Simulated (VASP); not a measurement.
The system is TiSi (rocksalt type).

```xyz
2
Lattice="0.0000 2.5539 2.5539 2.5539 0.0000 2.5539 2.5539 2.5539 0.0000" Properties=species:S:1:pos:R:3 pbc="T T T"
Ti    0.0000    0.0000    0.0000
Si    2.5539    2.5539    2.5539
```

```yaml
Program: VASP 6.6.1
Task: relaxation of cell and atoms
Functional: PBEsol
Potentials_or_basis: VASP PAW PBE potentials, release 64 (Ti_sv, Si)
Cutoff: 500 eV
k_mesh: 13 × 13 × 13
Occupations: fermi-dirac, width 0.08 eV
Spin: no spin polarisation
```

At the start: pressure -4.6 GPa; volume 16.66 Å³/atom.

Task: Where does the relaxation end?

Result: Over 3 steps the energy falls by 9.9 meV/atom and the volume is 16.00 Å³/atom (-4.0 %); space group Fm-3m (No. 225, to 0.1 Å) before and after.

Step by step:
| step | energy change (eV) | largest force (eV/Å) | pressure (GPa) | volume (Å³) |
| --- | --- | --- | --- | --- |
| 1 | 0.0000 | 0.0000 | -4.64 | 33.32 |
| 2 | -0.0088 | 0.0000 | 3.87 | 31.05 |
| 3 | -0.0198 | 0.0000 | -0.01 | 31.99 |

Final structure:
```
CELL_PARAMETERS angstrom
0.00000 2.51958 2.51958
2.51958 0.00000 2.51958
2.51958 2.51958 0.00000
ATOMIC_POSITIONS crystal
Ti 0.00000 0.00000 0.00000
Si 0.50000 0.50000 0.50000
```

Caveat: the PAW data sets were made with another functional, which shifts forces and pressure a little.

The PBEsol cell relaxation behind this (2 atoms in its input) took 1.7 min on one MPI rank of Intel Xeon 8259CL. Launch command: `mpirun -np 1 vasp_std > vasp.out`. The host was shared with other jobs.
